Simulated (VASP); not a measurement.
# AlZn4Ga7O16 (P1) in VASP: single point with HSE06

Aim: the single point of AlZn4Ga7O16 with HSE06.

Program: VASP 6.6.1. These are calculated values, not measurements. Logs are shortened: lines on timing, memory, paths and dates and some standing lists are left out, and cuts for length are marked.

**1. The cell of the first run**

The typed cell holds 56 atoms: a = 8.310 Å, b = 8.310 Å, c = 8.310 Å, α = 90.00°, β = 90.00°, γ = 90.00°.

**2. Single point, HSE06**

POSCAR reads:

```
AlZn4Ga7O16
1.0
    8.3096530000      0.0000000000      0.0000000000
    0.0000000000      8.3096530000      0.0000000000
    0.0000000000      0.0000000000      8.3096530000
Zn Ga O Al
8 14 32 2
Direct
    0.8730070000      0.3763380000      0.3767020000
    0.3768930000      0.8723810000      0.3767980000
    0.3769450000      0.3763540000      0.8727810000
    0.1275110000      0.1249650000      0.1251670000
    0.8728120000      0.8721530000      0.8725520000
    0.6233210000      0.6248530000      0.1249800000
    0.6232750000      0.1246770000      0.6251910000
    0.1275180000      0.6249250000      0.6251550000
    0.5012720000      0.9979610000      0.9983300000
    0.7501100000      0.2495690000      0.9998600000
    0.7501470000      0.9995370000      0.2499140000
    0.0001800000      0.4995620000      0.9999570000
    0.2516390000      0.7484180000      0.9983120000
    0.0001910000      0.9996640000      0.4999000000
    0.2517460000      0.2512660000      0.5011570000
    0.2517560000      0.5008400000      0.2515720000
    0.5013660000      0.2512090000      0.2515860000
    0.7473880000      0.7491060000      0.5002530000
    0.2516510000      0.9980190000      0.7487630000
    0.7473850000      0.4999200000      0.7494110000
    0.0002170000      0.7496470000      0.2498680000
    0.0002030000      0.2495400000      0.7499600000
    0.5112680000      0.0106280000      0.2388720000
    0.7391350000      0.2385650000      0.2388820000
    0.5112600000      0.2384930000      0.0109960000
    0.7391390000      0.0104130000      0.0107750000
    0.0118800000      0.5109670000      0.2398300000
    0.2397980000      0.7389190000      0.2379230000
    0.0118210000      0.7382130000      0.0099610000
    0.2398730000      0.5102170000      0.0118800000
    0.0117900000      0.0096520000      0.7385650000
    0.2398090000      0.2375950000      0.7392520000
    0.0119310000      0.2395370000      0.5112970000
    0.2398570000      0.0115520000      0.5105790000
    0.2629940000      0.2619260000      0.2622350000
    0.4910760000      0.4915350000      0.2692270000
    0.4910520000      0.2689210000      0.4918580000
    0.2682440000      0.4905490000      0.4908040000
    0.5076470000      0.5159310000      0.7335630000
    0.7304380000      0.7388910000      0.7392190000
    0.5076630000      0.7332470000      0.5162540000
    0.7306030000      0.5099200000      0.5102590000
    0.7606480000      0.7607560000      0.2613440000
    0.9894710000      0.9885000000      0.2610570000
    0.9876620000      0.7599150000      0.4895940000
    0.7605180000      0.9881360000      0.4887730000
    0.7606170000      0.2610360000      0.7610900000
    0.9877110000      0.4892750000      0.7602110000
    0.9894270000      0.2607440000      0.9887990000
    0.7605110000      0.4884440000      0.9884260000
    0.2682680000      0.7589440000      0.7592320000
    0.4908390000      0.9802350000      0.7580100000
    0.4908220000      0.7576630000      0.9805520000
    0.2628120000      0.9874540000      0.9877960000
    0.4991460000      0.5013240000      0.5016570000
    0.4990710000      0.7478370000      0.7481630000
```

INCAR.step1 reads:

```
SYSTEM = AlZn4Ga7O16
ALGO = Normal
EDIFF = 1E-5
ENCUT = 520
GGA = PE
ISIF = 2
ISMEAR = -1
LASPH = .True.
LCHARG = .False.
LREAL = Auto
LUSENCCL = .False.
LWAVE = .True.
NBANDS = 272
NELM = 100
PREC = Accurate
SIGMA = 0.05
```

INCAR.step2 reads:

```
SYSTEM = AlZn4Ga7O16
ALGO = Normal
EDIFF = 1E-6
ENCUT = 520
GGA = PE
HFSCREEN = 0.2079
ISIF = 2
ISMEAR = -1
ISTART = 1
LASPH = .True.
LCHARG = .False.
LHFCALC = .True.
LREAL = Auto
LUSENCCL = .False.
LWAVE = .False.
NBANDS = 272
NELM = 100
PREC = Accurate
PRECFOCK = Fast
SIGMA = 0.05
```

KPOINTS reads:

```
k-points
0
Gamma
  1 1 1
  0 0 0
```

Potentials or basis: VASP PAW PBE potentials, release 64 (Zn, Ga_d, O, Al).

Run with:

```bash
> cat potpaw_PBE.64/Zn/POTCAR potpaw_PBE.64/Ga_d/POTCAR potpaw_PBE.64/O/POTCAR potpaw_PBE.64/Al/POTCAR > POTCAR
> cp INCAR.step1 INCAR
> mpirun -np 1 vasp_gam > vasp.out
> cp INCAR.step2 INCAR
> mpirun -np 1 vasp_gam > vasp.out
```

OUTCAR:

```text
SYSTEM = AlZn4Ga7O16
   EDIFF = 1E-6
   ENCUT = 520
   GGA = PE
   HFSCREEN = 0.2079
   ISIF = 2
   ISMEAR = -1
   ISTART = 1
   LASPH = .True.
   LHFCALC = .True.
   LREAL = Auto
   NELM = 100
   PREC = Accurate
   PRECFOCK = Fast

 ion  position               nearest neighbor table
   1  0.873  0.376  0.377-  24 1.96  42 1.97  33 1.97  27 1.97
   2  0.377  0.872  0.377-  28 1.96  41 1.96  34 1.97  23 1.97
   3  0.377  0.376  0.873-  32 1.96  39 1.97  30 1.97  25 1.97
   4  0.128  0.125  0.125-  35 1.96  54 1.97  49 1.97  44 1.97
   5  0.873  0.872  0.873-  40 1.96  26 1.97  29 1.97  31 1.97
   6  0.623  0.625  0.125-  43 1.97  53 1.97  36 1.97  50 1.97
   7  0.623  0.125  0.625-  47 1.97  52 1.97  37 1.97  46 1.97
   8  0.128  0.625  0.625-  51 1.96  38 1.96  45 1.97  48 1.97
   9  0.501  0.998  0.998-  26 1.98  54 1.99  25 2.00  23 2.00  53 2.00  52 2.00  56 2.94
  10  0.750  0.250  1.000-  47 1.99  25 1.99  50 1.99  24 1.99  26 1.99  49 1.99
  11  0.750  1.000  0.250-  43 1.99  46 1.99  23 1.99  24 1.99  26 1.99  44 1.99
  12  0.000  0.500  1.000-  29 1.99  49 1.99  50 2.00  30 2.00  48 2.00  27 2.00
  13  0.252  0.748  0.998-  30 1.98  54 1.99  51 1.99  53 1.99  28 2.00  29 2.00  56 2.92
  14  0.000  1.000  0.500-  31 1.99  44 1.99  34 2.00  46 2.00  45 2.00  33 2.00
  15  0.252  0.251  0.501-  32 1.98  35 1.99  38 1.99  37 2.00  34 2.00  33 2.00  55 2.92
  16  0.252  0.501  0.252-  28 1.98  35 1.99  38 1.99  36 2.00  30 2.00  27 2.00  55 2.92
  17  0.501  0.251  0.252-  24 1.98  35 1.98  23 2.00  25 2.00  37 2.00  36 2.00  55 2.94
[... 37 lines left out ...]
  53  0.491  0.758  0.981-  56 1.93   6 1.97  13 1.99   9 2.00
  54  0.263  0.987  0.988-   4 1.97   9 1.99  19 1.99  13 1.99
  55  0.499  0.501  0.502-  38 1.92  42 1.93  39 1.93  41 1.93  37 1.93  36 1.93  56 2.90  20 2.91
                            18 2.91  15 2.92  16 2.92  17 2.94
  56  0.499  0.748  0.748-  51 1.92  40 1.93  39 1.93  41 1.93  53 1.93  52 1.93  55 2.90  18 2.92
                            20 2.92  13 2.92  19 2.92   9 2.94

  LATTYP: Found a simple cubic cell.
 ALAT       =     8.3096530000

  Lattice vectors:

 A1 = (   8.3096530000,   0.0000000000,   0.0000000000)
 A2 = (   0.0000000000,   8.3096530000,   0.0000000000)
 A3 = (   0.0000000000,   0.0000000000,   8.3096530000)

Analysis of symmetry for initial positions (statically):
=====================================================================
 Subroutine PRICEL returns:
 Original cell was already a primitive cell.

 Routine SETGRP: Setting up the symmetry group for a
 simple cubic supercell.

 Subroutine GETGRP returns: Found  1 space group operations
 (whereof  1 operations were pure point group operations)
 out of a pool of 48 trial point group operations.

The static configuration has the point symmetry C_1 .

Analysis of symmetry for dynamics (positions and initial velocities):
=====================================================================
 Subroutine PRICEL returns:
 Original cell was already a primitive cell.

 Routine SETGRP: Setting up the symmetry group for a
 simple cubic supercell.

 Subroutine GETGRP returns: Found  1 space group operations
 (whereof  1 operations were pure point group operations)
 out of a pool of 48 trial point group operations.

The dynamic configuration has the point symmetry C_1 .

 Subroutine INISYM returns: Found  1 space group operations
 (whereof  1 operations are pure point group operations),
 and found     1 'primitive' translations

----------------------------------------------------------------------------------------

                                     Primitive cell

  volume of cell :     573.7843

  direct lattice vectors                    reciprocal lattice vectors
     8.309653000  0.000000000  0.000000000     0.120341969  0.000000000  0.000000000
     0.000000000  8.309653000  0.000000000     0.000000000  0.120341969  0.000000000
     0.000000000  0.000000000  8.309653000     0.000000000  0.000000000  0.120341969

  length of vectors
     8.309653000  8.309653000  8.309653000     0.120341969  0.120341969  0.120341969

  position of ions in fractional coordinates (direct lattice)
[... 130 lines left out ...]

  Length of vectors
     0.120341969  0.120341969  0.120341969

  Shift w.r.t. Gamma in fractional coordinates (k-lattice)
     0.000000000  0.000000000  0.000000000

 Subroutine IBZKPT returns following result:
 ===========================================

 Found      1 irreducible k-points:

 Following reciprocal coordinates:
            Coordinates               Weight
  0.000000  0.000000  0.000000      1.000000
   k-points           NKPTS =      1   k-points in BZ     NKDIM =      1   number of bands    NBANDS=    272
   number of dos      NEDOS =    301   number of ions     NIONS =     56
   total plane-waves  NPLWV = 262144
   dimension x,y,z NGX =    64 NGY =   64 NGZ =   64
   dimension x,y,z NGXF=   128 NGYF=  128 NGZF=  128
   ions per type =               8  14  32   2
   NGX,Y,Z   is equivalent  to a cutoff of  12.80, 12.80, 12.80 a.u.
   NGXF,Y,Z  is equivalent  to a cutoff of  25.61, 25.61, 25.61 a.u.
 SYSTEM =  AlZn4Ga7O16
   PREC   = accura    normal or accurate (medium, high low for compatibility)
   ISTART =      1    job   : 0-new  1-cont  2-samecut
   ICHARG =      0    charge: 1-file 2-atom 10-const
   ISPIN  =      1    spin polarized calculation?
   LNONCOLLINEAR =      F non collinear calculations
   LSORBIT =      F    spin-orbit coupling
   LASPH  =      T    aspherical Exc in radial PAW
   ENCUT  =  520.0 eV  38.22 Ry    6.18 a.u.  15.45 15.45 15.45*2*pi/ulx,y,z
   NELM   =    100;   NELMIN=  2; NELMDL=  0     # of ELM steps
   EDIFF  = 0.1E-05   stopping-criterion for ELM
   LREAL  =      T    real-space projection
   EDIFFG = 0.1E-04   stopping-criterion for IOM
   NSW    =      0    number of steps for IOM
   IBRION =     -1    ionic relax: 0-MD 1-quasi-New 2-CG
   NFREE  =      0    steps in history (QN), initial steepest desc. (CG)
   ISIF   =      2    stress and relaxation
   ISYM   =      3    0-nonsym 1-usesym 2-fastsym
   POTIM  = 0.5000    time-step for ionic-motion
   TEBEG  =    0.0;   TEEND  =   0.0 temperature during run
   PSTRESS=    0.0 pullay stress
   NELECT =     476.0000    total number of electrons
   NUPDOWN=      -1.0000    fix difference up-down
   EMIN   =  10.00;   EMAX   =-10.00  energy-range for DOS
   EFERMI =   0.00;   METHOD = LEGACY
   ISMEAR =    -1;   SIGMA  =   0.05  broadening in eV -4-tet -1-fermi 0-gaus
   EFERMI_NEDOS =   21; number of points for ismear=-14 and -15
   IALGO  =     38    algorithm
   IMIX   =      1    mixing-type and parameters
     AMIX     =   0.40;   BMIX     =  1.00
     AMIX_MAG =   1.60;   BMIX_MAG =  1.00
  volume/ion in A,a.u.               =      10.25        69.14
  Fermi-wavevector in a.u.,A,eV,Ry     =   1.538252  2.906875 32.194382  2.366220
  Thomas-Fermi vector in A             =   2.644647
   LORBIT       =      0    0 simple, 1 ext, 2 COOP (PROOUT), +10 PAW based schemes
   GGA     = PE    functional components
   LHFCALC =     T    Hartree Fock is set to
   PRECFOCK=fast      Normal, Fast or Accurate (Low or Medium for compatibility)
   ENCUT4O =  -1.0   cutoff for four orbital integrals eV
   NKREDX  =     1    reduce k-point grid by
   NKREDY  =     1    reduce k-point grid by
   NKREDZ  =     1    reduce k-point grid by
   AEXX    =    0.2500 exact exchange contribution
   HFSCREEN=    0.2079 screening length (either q_TF or 0.3 A-1)
   HFSCREENC=   0.2079 screening length for correlation (either q_TF or 0.3 A-1)
   ENCUTFOCK=  -1.0 apply spherical cutoff to Coloumb kernel
   IVDW    =     0    specifies the selected vdW correction
   LEPSILON=     F    determine dielectric tensor
   LRPA    =     F    only Hartree local field effects (RPA)
 non-spin polarized calculation
  energy-cutoff  :      520.00
  volume of cell :      573.78
 maximum number of plane-waves:      7758
 NGX is ok and might be reduce to    64

 number of electron     475.9999697 magnetization

 Free energy of the ion-electron system (eV)
  ---------------------------------------------------
  ext. energy  EPLUGINS =         0.00000000
  ---------------------------------------------------
  free energy    TOTEN  =      -402.09308002 eV

  energy without entropy =     -402.09308002  energy(sigma->0) =     -402.09308002

 E-fermi :   3.1601     XC(G=0):  -9.5339

 val. band max:        1.8746184013   @ k =   0.0000   0.0000   0.0000
 cond. band min:       6.5951004134   @ k =   0.0000   0.0000   0.0000
 fundamental gap:      4.7204820121
 Fermi energy:         3.1601021004

 k-point     1 :       0.0000    0.0000    0.0000
  band No.  band energies     occupation
      1     -18.2648      2.00000
      2     -17.5003      2.00000
      3     -17.4851      2.00000
      4     -17.4789      2.00000
      5     -17.4775      2.00000
      6     -17.4736      2.00000
[... 242 lines left out ...]
    249      10.7591      0.00000
    250      11.5106      0.00000
 [bands above 250 left out]

------------------------ aborting loop because EDIFF is reached ----------------------------------------

  FORCE on cell =-STRESS in cart. coord.  units (eV):
  Direction    XX          YY          ZZ          XY          YZ          ZX
  --------------------------------------------------------------------------------------
  -------------------------------------------------------------------------------------
  Total       -0.3637185     -0.5143359     -0.5066418      0.1108544     -1.2849099      0.1526302
  in kB       -1.0156108     -1.4361796     -1.4146953      0.3095388     -3.5878526      0.4261891
  external PRESSURE =      -1.2888286 kB  Pullay stress =       0.0000000 kB

 VOLUME and BASIS-vectors are now :
 -----------------------------------------------------------------------------
  energy-cutoff  :      520.00
  volume of cell :      573.78
      direct lattice vectors                 reciprocal lattice vectors
     8.309653000  0.000000000  0.000000000     0.120341969  0.000000000  0.000000000
     0.000000000  8.309653000  0.000000000     0.000000000  0.120341969  0.000000000
     0.000000000  0.000000000  8.309653000     0.000000000  0.000000000  0.120341969

 POSITION                                       TOTAL-FORCE (eV/Angst)
 -----------------------------------------------------------------------------------
      7.25439      3.12724      3.13026         0.004997      0.014001      0.009846
      3.13185      7.24918      3.13106         0.021631      0.008641      0.023081
      3.13228      3.12737      7.25251         0.019394      0.032241      0.003489
      1.05957      1.03842      1.04009        -0.027075     -0.024185     -0.016119
      7.25276      7.24729      7.25060         0.009288      0.029745      0.024178
      5.17958      5.19231      1.03854        -0.017710     -0.018925     -0.012586
[... 48 lines left out ...]
      4.14773      4.16583      4.16860         0.009414      0.016686      0.014259
      4.14711      6.21427      6.21697         0.004824     -0.017180     -0.017140
 -----------------------------------------------------------------------------------
    total drift:                                0.006227     -0.002950     -0.001437

  FREE ENERGIE OF THE ION-ELECTRON SYSTEM (eV)
  ---------------------------------------------------
  free  energy   TOTEN  =      -402.0930800191 eV

  energy  without entropy=     -402.0930800190  energy(sigma->0) =     -402.09308002
```

It took 5.6 min on 1 × NVIDIA H100 80GB with 1 thread of Intel Xeon 8481C, shared host; peak memory 1.4 GiB.

Results:

```yaml
Free_energy: -402.0931 eV
Pressure: -0.1 GPa
Largest_force: 0.316 eV/Å
Band_gap_on_the_k_mesh: 4.72 eV
```

Forces on the atoms (eV/Å):
```
Zn   0.005  0.014  0.010
Zn   0.022  0.009  0.023
Zn   0.019  0.032  0.003
Zn  -0.027 -0.024 -0.016
Zn   0.009  0.030  0.024
Zn  -0.018 -0.019 -0.013
Zn  -0.015 -0.014 -0.020
Zn   0.002 -0.020 -0.015
Ga  -0.003 -0.027 -0.025
Ga   0.006 -0.004  0.004
Ga   0.004  0.005 -0.006
Ga   0.002 -0.005  0.006
Ga   0.025  0.003 -0.020
Ga   0.000  0.004 -0.007
Ga   0.026  0.022 -0.002
Ga   0.025 -0.001  0.019
Ga   0.003  0.026  0.024
Ga  -0.060 -0.022  0.017
Ga   0.024 -0.023  0.005
Ga  -0.058  0.019 -0.020
Ga   0.001  0.003 -0.007
Ga   0.001 -0.004  0.004
O    0.167  0.154 -0.157
O   -0.174 -0.179 -0.177
O    0.167 -0.157  0.154
O   -0.176  0.174  0.174
O    0.169  0.175 -0.161
O   -0.171 -0.169 -0.175
O    0.168 -0.178  0.159
O   -0.170  0.165  0.172
O    0.170  0.159 -0.178
O   -0.171 -0.175 -0.169
O    0.165 -0.162  0.174
O   -0.171  0.174  0.166
O    0.175  0.170  0.173
O   -0.180 -0.170  0.177
O   -0.180  0.175 -0.168
O    0.177 -0.182 -0.177
O    0.162  0.184 -0.191
O   -0.169 -0.164 -0.163
O    0.165 -0.194  0.187
O   -0.174  0.184  0.183
O    0.171  0.178  0.167
O   -0.173 -0.179  0.181
O   -0.162  0.159 -0.156
O    0.172 -0.160 -0.171
O    0.171  0.165  0.176
O   -0.164 -0.155  0.159
O   -0.173  0.181 -0.182
O    0.172 -0.172 -0.160
O    0.168  0.164  0.166
O   -0.159 -0.168  0.170
O   -0.158  0.169 -0.170
O    0.176 -0.168 -0.169
Al   0.009  0.017  0.014
Al   0.005 -0.017 -0.017
```

Stress tensor (GPa, compression positive):
```
-0.10  0.03  0.04
 0.03 -0.14 -0.36
 0.04 -0.36 -0.14
```

Caveat: the k points lie up to 0.76 Å⁻¹ apart; the PAW data sets were made with another functional, which shifts forces and pressure a little. A k mesh can miss the band edges.
